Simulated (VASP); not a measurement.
# Ta3BN3 (Pm-3m) in VASP: a series of runs, part 2 of 2

VASP 6.6.1.

## Step 3: Single point, PBE

This run uses another cell than the first one, of 11.79 Å³/atom.

The input, INCAR:

```
PREC = Accurate ; ENCUT = 600
EDIFF = 1E-6 ; ISMEAR = 0
SIGMA = 0.1 ; LREAL = F
LASPH = T ; NELM = 120
ALGO = Normal ; ISIF = 2
LWAVE = F ; LCHARG = F
GGA = PE ; NBANDS = 34
GGA_COMPAT = F
```

The input, KPOINTS:

```
regular mesh
0
Gamma
  4 4 4
```

The input, POSCAR:

```
Ta3BN3
1.0
    4.3543631171      0.0000000000      0.0000000000
    0.0000000000      4.3543631171      0.0000000000
    0.0000000000      0.0000000000      4.3543631171
Ta B N
3 1 3
Direct
    0.5000000000      0.0000000000      0.0000000000
    0.0000000000      0.5000000000      0.0000000000
    0.0000000000      0.0000000000      0.5000000000
    0.0000000000      0.0000000000      0.0000000000
    0.0000000000      0.5000000000      0.5000000000
    0.5000000000      0.0000000000      0.5000000000
    0.5000000000      0.5000000000      0.0000000000
```

Potentials or basis: VASP PAW PBE potentials, release 64 (Ta_pv, B, N).

Run with:

```bash
$ cat potpaw_PBE.64/Ta_pv/POTCAR potpaw_PBE.64/B/POTCAR potpaw_PBE.64/N/POTCAR > POTCAR
$ mpirun -np 1 vasp_std > vasp.out
```

OUTCAR:

```text
PREC = Accurate
   ENCUT = 600
   EDIFF = 1E-6
   ISMEAR = 0
   LREAL = F
   LASPH = T
   NELM = 120
   ISIF = 2
   GGA = PE

 ion  position               nearest neighbor table
   1  0.500  0.000  0.000-   4 2.18   6 2.18   7 2.18   6 2.18   7 2.18   4 2.18   3 3.08   2 3.08
                             2 3.08   2 3.08   3 3.08   3 3.08   3 3.08   2 3.08
   2  0.000  0.500  0.000-   4 2.18   5 2.18   7 2.18   5 2.18   4 2.18   7 2.18   3 3.08   1 3.08
                             3 3.08   1 3.08   3 3.08   1 3.08   3 3.08   1 3.08
   3  0.000  0.000  0.500-   4 2.18   5 2.18   6 2.18   4 2.18   5 2.18   6 2.18   2 3.08   2 3.08
                             2 3.08   1 3.08   2 3.08   1 3.08   1 3.08   1 3.08
   4  0.000  0.000  0.000-   1 2.18   2 2.18   3 2.18   3 2.18   2 2.18   1 2.18
   5  0.000  0.500  0.500-   2 2.18   3 2.18   2 2.18   3 2.18
   6  0.500  0.000  0.500-   1 2.18   3 2.18   1 2.18   3 2.18
   7  0.500  0.500  0.000-   1 2.18   2 2.18   1 2.18   2 2.18

  LATTYP: Found a simple cubic cell.
 ALAT       =     4.3543631171

  Lattice vectors:

 A1 = (   4.3543631171,   0.0000000000,   0.0000000000)
 A2 = (   0.0000000000,   4.3543631171,   0.0000000000)
 A3 = (   0.0000000000,   0.0000000000,   4.3543631171)

Analysis of symmetry for initial positions (statically):
=====================================================================
 Subroutine PRICEL returns:
 Original cell was already a primitive cell.

 Routine SETGRP: Setting up the symmetry group for a
 simple cubic supercell.

 Subroutine GETGRP returns: Found 48 space group operations
 (whereof 48 operations were pure point group operations)
 out of a pool of 48 trial point group operations.

The static configuration has the point symmetry O_h .

Analysis of symmetry for dynamics (positions and initial velocities):
=====================================================================
 Subroutine PRICEL returns:
 Original cell was already a primitive cell.

 Routine SETGRP: Setting up the symmetry group for a
 simple cubic supercell.

 Subroutine GETGRP returns: Found 48 space group operations
 (whereof 48 operations were pure point group operations)
 out of a pool of 48 trial point group operations.

The dynamic configuration has the point symmetry O_h .

 Subroutine INISYM returns: Found 48 space group operations
 (whereof 48 operations are pure point group operations),
 and found     1 'primitive' translations

----------------------------------------------------------------------------------------

                                     Primitive cell

  volume of cell :      82.5608

  direct lattice vectors                    reciprocal lattice vectors
     4.354363117  0.000000000  0.000000000     0.229654710  0.000000000  0.000000000
     0.000000000  4.354363117  0.000000000     0.000000000  0.229654710  0.000000000
     0.000000000  0.000000000  4.354363117     0.000000000  0.000000000  0.229654710

  length of vectors
     4.354363117  4.354363117  4.354363117     0.229654710  0.229654710  0.229654710

  position of ions in fractional coordinates (direct lattice)
     0.500000000  0.000000000  0.000000000
     0.000000000  0.500000000  0.000000000
     0.000000000  0.000000000  0.500000000
     0.000000000  0.000000000  0.000000000
     0.000000000  0.500000000  0.500000000
     0.500000000  0.000000000  0.500000000
     0.500000000  0.500000000  0.000000000

  ion indices of the primitive-cell ions
[... 45 lines left out ...]
  0.500000  0.500000  0.250000      6.000000
  0.500000  0.500000  0.500000      1.000000
   k-points           NKPTS =     10   k-points in BZ     NKDIM =     10   number of bands    NBANDS=     34
   number of dos      NEDOS =    301   number of ions     NIONS =      7
   total plane-waves  NPLWV =  46656
   dimension x,y,z NGX =    36 NGY =   36 NGZ =   36
   dimension x,y,z NGXF=    72 NGYF=   72 NGZF=   72
   ions per type =               3   1   3
   NGX,Y,Z   is equivalent  to a cutoff of  13.74, 13.74, 13.74 a.u.
   NGXF,Y,Z  is equivalent  to a cutoff of  27.49, 27.49, 27.49 a.u.
 SYSTEM =  unknown system
   PREC   = accura    normal or accurate (medium, high low for compatibility)
   ISTART =      0    job   : 0-new  1-cont  2-samecut
   ICHARG =      2    charge: 1-file 2-atom 10-const
   ISPIN  =      1    spin polarized calculation?
   LNONCOLLINEAR =      F non collinear calculations
   LSORBIT =      F    spin-orbit coupling
   LASPH  =      T    aspherical Exc in radial PAW
   ENCUT  =  600.0 eV  44.10 Ry    6.64 a.u.   8.70  8.70  8.70*2*pi/ulx,y,z
   NELM   =    120;   NELMIN=  2; NELMDL= -5     # of ELM steps
   EDIFF  = 0.1E-05   stopping-criterion for ELM
   LREAL  =      F    real-space projection
   EDIFFG = 0.1E-04   stopping-criterion for IOM
   NSW    =      0    number of steps for IOM
   IBRION =     -1    ionic relax: 0-MD 1-quasi-New 2-CG
   NFREE  =      0    steps in history (QN), initial steepest desc. (CG)
   ISIF   =      2    stress and relaxation
   ISYM   =      2    0-nonsym 1-usesym 2-fastsym
   POTIM  = 0.5000    time-step for ionic-motion
   TEBEG  =    0.0;   TEEND  =   0.0 temperature during run
   PSTRESS=    0.0 pullay stress
   NELECT =      51.0000    total number of electrons
   NUPDOWN=      -1.0000    fix difference up-down
   EMIN   =  10.00;   EMAX   =-10.00  energy-range for DOS
   EFERMI =   0.00;   METHOD = LEGACY
   ISMEAR =     0;   SIGMA  =   0.10  broadening in eV -4-tet -1-fermi 0-gaus
   EFERMI_NEDOS =   21; number of points for ismear=-14 and -15
   IALGO  =     38    algorithm
   IMIX   =      4    mixing-type and parameters
     AMIX     =   0.40;   BMIX     =  1.00
     AMIX_MAG =   1.60;   BMIX_MAG =  1.00
  volume/ion in A,a.u.               =      11.79        79.59
  Fermi-wavevector in a.u.,A,eV,Ry     =   1.394249  2.634748 26.448766  1.943929
  Thomas-Fermi vector in A             =   2.517816
   LORBIT       =      0    0 simple, 1 ext, 2 COOP (PROOUT), +10 PAW based schemes
   GGA     = PE    functional components
   LHFCALC =     F    Hartree Fock is set to
   AEXX    =    0.0000 exact exchange contribution
   IVDW    =     0    specifies the selected vdW correction
   LEPSILON=     F    determine dielectric tensor
   LRPA    =     F    only Hartree local field effects (RPA)
 non-spin polarized calculation
 Gauss-broadening in eV      SIGMA  =   0.10
  energy-cutoff  :      600.00
  volume of cell :       82.56
 maximum number of plane-waves:      2800
 NGX is ok and might be reduce to    36

 number of electron      50.9999996 magnetization

 Free energy of the ion-electron system (eV)
  ---------------------------------------------------
  ext. energy  EPLUGINS =         0.00000000
  ---------------------------------------------------
  free energy    TOTEN  =       -73.03009503 eV

  energy without entropy =      -73.02527357  energy(sigma->0) =      -73.02768430

 E-fermi :   5.8444     XC(G=0): -12.2177

 val. band max:        5.7491284829   @ k =   0.5000   0.2500   0.0000
 cond. band min:       6.0275474721   @ k =   0.2500   0.2500   0.2500
 fundamental gap:      0.2784189892
 Fermi energy:         5.8443731407

 k-point     1 :       0.0000    0.0000    0.0000
  band No.  band energies     occupation
      1     -29.4864      2.00000
      2     -29.4864      2.00000
      3     -29.4864      2.00000
      4     -29.1119      2.00000
      5     -29.1119      2.00000
      6     -29.1119      2.00000
[... 359 lines left out ...]
     33      10.1907      0.00000
     34      10.2977      0.00000

------------------------ aborting loop because EDIFF is reached ----------------------------------------

  FORCE on cell =-STRESS in cart. coord.  units (eV):
  Direction    XX          YY          ZZ          XY          YZ          ZX
  --------------------------------------------------------------------------------------
  -------------------------------------------------------------------------------------
  Total        0.0559790      0.0559790      0.0559790      0.0000000      0.0000000     -0.0000000
  in kB        1.0863306      1.0863306      1.0863306      0.0000000      0.0000000     -0.0000000
  external PRESSURE =       1.0863306 kB  Pullay stress =       0.0000000 kB

 VOLUME and BASIS-vectors are now :
 -----------------------------------------------------------------------------
  energy-cutoff  :      600.00
  volume of cell :       82.56
      direct lattice vectors                 reciprocal lattice vectors
     4.354363117  0.000000000  0.000000000     0.229654710  0.000000000  0.000000000
     0.000000000  4.354363117  0.000000000     0.000000000  0.229654710  0.000000000
     0.000000000  0.000000000  4.354363117     0.000000000  0.000000000  0.229654710

 POSITION                                       TOTAL-FORCE (eV/Angst)
 -----------------------------------------------------------------------------------
      2.17718      0.00000      0.00000         0.000000      0.000000      0.000000
      0.00000      2.17718      0.00000         0.000000      0.000000      0.000000
      0.00000      0.00000      2.17718         0.000000      0.000000      0.000000
      0.00000      0.00000      0.00000         0.000000      0.000000      0.000000
      0.00000      2.17718      2.17718         0.000000      0.000000      0.000000
      2.17718      0.00000      2.17718         0.000000      0.000000      0.000000
      2.17718      2.17718      0.00000         0.000000      0.000000      0.000000
 -----------------------------------------------------------------------------------
    total drift:                                0.000000     -0.000000     -0.000000

  FREE ENERGIE OF THE ION-ELECTRON SYSTEM (eV)
  ---------------------------------------------------
  free  energy   TOTEN  =       -73.0300950328 eV

  energy  without entropy=      -73.0252735709  energy(sigma->0) =      -73.02768430
```

Wall time 34 s (1 thread of Intel Xeon 8481C, shared host); peak memory 0.22 GiB.

What came out:

- Free energy: -73.0301 eV
- Pressure: 0.1 GPa
- Band gap on the k mesh: zero (an odd number of electrons rules out a gap without spin polarisation)

Levels at points of the mesh, in eV from the Fermi level:
```tsv
k point	band 23	band 24	band 25	band 26	band 27	band 28
(0.00, 0.00, 0.00)	-0.85	-0.85	-0.85	0.63	0.63	0.63
(0.50, 0.00, 0.00)	-2.01	-1.77	-1.45	-1.45	0.55	1.92
(0.50, 0.50, 0.00)	-3.64	-3.64	-0.20	1.73	2.23	2.23
(0.50, 0.50, 0.50)	-4.44	-1.13	-1.13	3.28	3.28	3.28
```

Caveat: the k points lie up to 0.36 Å⁻¹ apart, too coarse for converged energies and pressures of a metal; spin-orbit coupling is left out, which moves the levels of the heavy elements; an odd number of electrons without spin polarisation forces a metal; a magnetic or distorted state may lie lower.

The gap in the log of VASP goes by the Fermi energy; the results here count the filled bands.